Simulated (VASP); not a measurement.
A run of VASP 6.6.1 is set up as follows.

Contents of INCAR:

```
PREC     = Accurate       # precision mode
ENCUT    = 500            # plane-wave cutoff, eV
EDIFF    = 1E-6           # SCF threshold, eV
ISMEAR   = 0              # smearing method
SIGMA    = 0.05           # smearing width, eV
LREAL    = F              # projectors in reciprocal space
LASPH    = T              # aspherical terms in the spheres
NELM     = 120            # most SCF steps
ALGO     = Normal         # electronic algorithm
ISIF     = 2              # what is computed and relaxed
LWAVE    = F              # write WAVECAR
LCHARG   = F              # write CHGCAR
GGA      = PS             # functional
NBANDS   = 26             # bands
GGA_COMPAT= F
```

KPOINTS

```
regular mesh
0
Gamma
  12 12 12
```

POSCAR

```
InGaP2
1.0
    1.9260031768      1.1119784526      6.3026256340
   -1.9260031768      1.1119784526      6.3026256340
    0.0000000000     -2.2239569052      6.3026256340
In Ga P
1 1 2
Direct
    0.5002470000      0.5002470000      0.5002470000
    0.0002190000      0.0002190000      0.0002190000
    0.1195750000      0.1195750000      0.1195750000
    0.6299580000      0.6299580000      0.6299580000
```

Potentials or basis: VASP PAW PBE potentials, release 64 (In_d, Ga_d, P).

The run is started by

```console
$ cat potpaw_PBE.64/In_d/POTCAR potpaw_PBE.64/Ga_d/POTCAR potpaw_PBE.64/P/POTCAR > POTCAR
$ mpirun -np 1 vasp_std > vasp.out
```

Q: What does it give for the pressure?

A: 11.1 GPa.

Q: Predict the band gap on the k mesh.

A: 1.15 eV (least direct gap 1.26 eV).

Forces on the atoms (eV/Å):
```
In   0.000  0.000  0.333
Ga   0.000  0.000 -0.256
P    0.000  0.000 -0.171
P    0.000  0.000  0.094
```

Caveat: the cell differs from its parent crystal (strain -0.050 along x and y, -0.050 along z); the cell stands under pressure; the PAW data sets were made with another functional, which shifts forces and pressure a little; spin-orbit coupling is left out, which moves the levels of the heavy elements. A k mesh can miss the band edges.

Cost: the PBEsol single point behind this (4 atoms in its input) took 20 min on one MPI rank of virtual AMD Turin. The host was shared, so the time is rough.
